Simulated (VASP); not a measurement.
Write the native input for VASP 6.6.1 that does the following.

```
Task                   : relaxation of the atoms
Functional             : PBE
Potentials or basis    : VASP PAW PBE potentials, release 64 (Fe)
Cutoff                 : 520 eV
k mesh                 : 11 × 11 × 1
Occupations            : fermi-dirac, width 0.05 eV
Spin                   : collinear spin, ferromagnetic start
Starting moments       : [3.0] μB
Dipole correction      : no
Further INCAR settings : ALGO = Normal; EDIFF = 1e-06; IBRION = 2; EDIFFG = -0.005; NSW = 80
```

The structure of Fe lies in POSCAR:

```
Fe
1.0
    2.3111900000      0.0000000000      0.0000000000
    0.0000000000      2.3111900000      0.0000000000
    0.0000000000      0.0000000000     23.8000000000
Fe
1
Direct
    0.0000000000      0.0000000000      0.2941200000
```

One way to write it, as run:

INCAR

```
SYSTEM = Fe
ALGO = Normal
EDIFF = 1E-6
EDIFFG = -0.005
ENCUT = 520
GGA = PE
IBRION = 2
ISIF = 2
ISMEAR = -1
ISPIN = 2
LASPH = .True.
LCHARG = .False.
LMAXMIX = 4
LORBIT = 11
LREAL = .False.
LWAVE = .False.
MAGMOM = 3
NELM = 150
NSW = 80
PREC = Accurate
SIGMA = 0.05
```

KPOINTS

```
k-points
0
Gamma
  11 11 1
  0 0 0
```

Potentials or basis: VASP PAW PBE potentials, release 64 (Fe).

Run with:

```sh
$ cat potpaw_PBE.64/Fe/POTCAR > POTCAR
$ mpirun -np 1 vasp_std > vasp.out
```

Results of the run:

* Net moment: 2.73 μB per cell
* Site moments: Fe +2.67 μB
* Valence electrons inside the program's atomic spheres: Fe 7.05

It took 2.1 min on 1 thread of AMD EPYC (Zen 3) (shared host), peak memory 0.25 GiB.
